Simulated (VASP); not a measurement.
# Ge (Fd-3m) in VASP: a series of runs, part 2 of 2

VASP 6.6.1.

**4. Single point, PBE (22.47 Å³/atom)**

This run uses another cell than the first one, of 22.47 Å³/atom.

File INCAR:

```
PREC     = Accurate       # precision mode
ENCUT    = 500            # plane-wave cutoff, eV
EDIFF    = 1E-6           # SCF threshold, eV
ISMEAR   = -1             # smearing method
SIGMA    = 0.02           # smearing width, eV
LREAL    = F              # projectors in reciprocal space
LASPH    = T              # aspherical terms in the spheres
NELM     = 120            # most SCF steps
ALGO     = Normal         # electronic algorithm
ISIF     = 2              # what is computed and relaxed
LWAVE    = F              # write WAVECAR
LCHARG   = F              # write CHGCAR
GGA      = PE             # functional
NBANDS   = 21             # bands
GGA_COMPAT= F
```

File KPOINTS:

```
regular mesh
0
Gamma
  6 6 6
```

File POSCAR:

```
Ge
1.0
    0.0000000000      2.8217953354      2.8217953354
    2.8217953354      0.0000000000      2.8217953354
    2.8217953354      2.8217953354      0.0000000000
Ge
2
Direct
    0.0000000000      0.0000000000      0.0000000000
    0.2500000000      0.2500000000      0.2500000000
```

Potentials or basis: VASP PAW PBE potentials, release 64 (Ge_d).

The run is started by

```
cat potpaw_PBE.64/Ge_d/POTCAR > POTCAR
mpirun -np 1 vasp_std > vasp.out
```

OUTCAR:

```text
PREC = Accurate
   ENCUT = 500
   EDIFF = 1E-6
   ISMEAR = -1
   LREAL = F
   LASPH = T
   NELM = 120
   ISIF = 2
   GGA = PE

 ion  position               nearest neighbor table
   1  0.000  0.000  0.000-   2 2.44   2 2.44   2 2.44   2 2.44
   2  0.250  0.250  0.250-   1 2.44   1 2.44   1 2.44   1 2.44

  LATTYP: Found a face centered cubic cell.
 ALAT       =     5.6435906708

  Lattice vectors:

 A1 = (   0.0000000000,   2.8217953354,   2.8217953354)
 A2 = (   2.8217953354,   0.0000000000,   2.8217953354)
 A3 = (   2.8217953354,   2.8217953354,   0.0000000000)

Analysis of symmetry for initial positions (statically):
=====================================================================
 Subroutine PRICEL returns:
 Original cell was already a primitive cell.

 Routine SETGRP: Setting up the symmetry group for a
 face centered cubic supercell.

 Subroutine GETGRP returns: Found 48 space group operations
 (whereof 24 operations were pure point group operations)
[... 151 lines left out ...]
  ext. energy  EPLUGINS =         0.00000000
  ---------------------------------------------------
  free energy    TOTEN  =        -8.95642062 eV

  energy without entropy =       -8.95625759  energy(sigma->0) =       -8.95633911

 E-fermi :   5.1395     XC(G=0):  -9.9533

 val. band max:        5.0756171049   @ k =   0.0000   0.0000   0.0000
 cond. band min:       5.1802992601   @ k =   0.0000   0.0000   0.0000
 fundamental gap:      0.1046821552
 Fermi energy:         5.1394979026

 k-point     1 :       0.0000    0.0000    0.0000
  band No.  band energies     occupation
      1     -19.7498      2.00000
      2     -19.7498      2.00000
      3     -19.7498      2.00000
      4     -19.7132      2.00000
      5     -19.7132      2.00000
      6     -19.4985      2.00000
[... 373 lines left out ...]
     20      16.1803      0.00000
     21      18.0750      0.00000

------------------------ aborting loop because EDIFF is reached ----------------------------------------

  FORCE on cell =-STRESS in cart. coord.  units (eV):
  Direction    XX          YY          ZZ          XY          YZ          ZX
  --------------------------------------------------------------------------------------
  -------------------------------------------------------------------------------------
  Total        1.1046885      1.1046885      1.1046885      0.0000000      0.0000000     -0.0000000
  in kB       39.3861834     39.3861834     39.3861834      0.0000000      0.0000000     -0.0000000
  external PRESSURE =      39.3861834 kB  Pullay stress =       0.0000000 kB

 VOLUME and BASIS-vectors are now :
 -----------------------------------------------------------------------------
  energy-cutoff  :      500.00
  volume of cell :       44.94
      direct lattice vectors                 reciprocal lattice vectors
     0.000000000  2.821795335  2.821795335    -0.177192156  0.177192156  0.177192156
     2.821795335  0.000000000  2.821795335     0.177192156 -0.177192156  0.177192156
     2.821795335  2.821795335  0.000000000     0.177192156  0.177192156 -0.177192156

 POSITION                                       TOTAL-FORCE (eV/Angst)
 -----------------------------------------------------------------------------------
      0.00000      0.00000      0.00000         0.000000      0.000000      0.000000
      1.41090      1.41090      1.41090        -0.000000     -0.000000     -0.000000
 -----------------------------------------------------------------------------------
    total drift:                                0.000000     -0.000000      0.000000

  FREE ENERGIE OF THE ION-ELECTRON SYSTEM (eV)
  ---------------------------------------------------
  free  energy   TOTEN  =        -8.9564206175 eV

  energy  without entropy=       -8.9562575943  energy(sigma->0) =       -8.95633911
```

stdout:

```text
POSCAR found type information on POSCAR Ge
 POSCAR found :  1 types and       2 ions
 scaLAPACK will be used
 LDA part: xc-table for (Slater+PW92), standard interpolation
 POSCAR, INCAR and KPOINTS ok, starting setup
 FFT: planning ... GRIDC
 FFT: planning ... GRID_SOFT
 FFT: planning ... GRID
 WAVECAR not read
 entering main loop
```

It took 13 s on 1 thread of Intel Xeon 8481C, shared host; peak memory 0.16 GiB.

Results:

* Free energy: -8.9564 eV
* Pressure: 3.9 GPa
* Band gap on the k mesh: 0.10 eV

Levels at points of the mesh, in eV from the valence-band top:
| k point | band 12 | band 13 | band 14 | band 15 | band 16 | band 17 |
| --- | --- | --- | --- | --- | --- | --- |
| (0.00, 0.00, 0.00) | 0.00 | 0.00 | 0.00 | 0.10 | 2.55 | 2.55 |
| (0.50, 0.00, 0.00) | -7.63 | -1.42 | -1.42 | 0.21 | 3.75 | 3.75 |
| (0.50, 0.50, 0.00) | -8.91 | -3.10 | -3.10 | 0.74 | 0.74 | 9.58 |

Caveat: the cell stands under pressure.

**5. Summary**

| cell | k mesh | gap on the mesh (eV) | pressure (GPa) |
| --- | --- | --- | --- |
| a = 4.012 Å, angles 60.0°, 2 atoms | 8 × 8 × 8 | none | 2.9 |
| a = 4.154 Å, angles 60.0°, 2 atoms | 6 × 6 × 6 | none | -2.9 |
| a = 3.991 Å, angles 60.0°, 2 atoms | 6 × 6 × 6 | 0.10 | 3.9 |

Alike in all rows: task single point; level PBE; potentials or basis VASP PAW PBE potentials, release 64 (Ge_d); no spin polarisation; cutoff (eV) 500; smearing fermi-dirac 0.02 eV.

Caveats: semilocal functionals underestimate gaps, and a narrow one can read as zero (at least some runs); the cell stands under pressure (at least some runs).

Total energies depend on the potentials used, so only differences within one code and one set of settings carry meaning.

The gap in the log of VASP goes by the Fermi energy; the results here count the filled bands.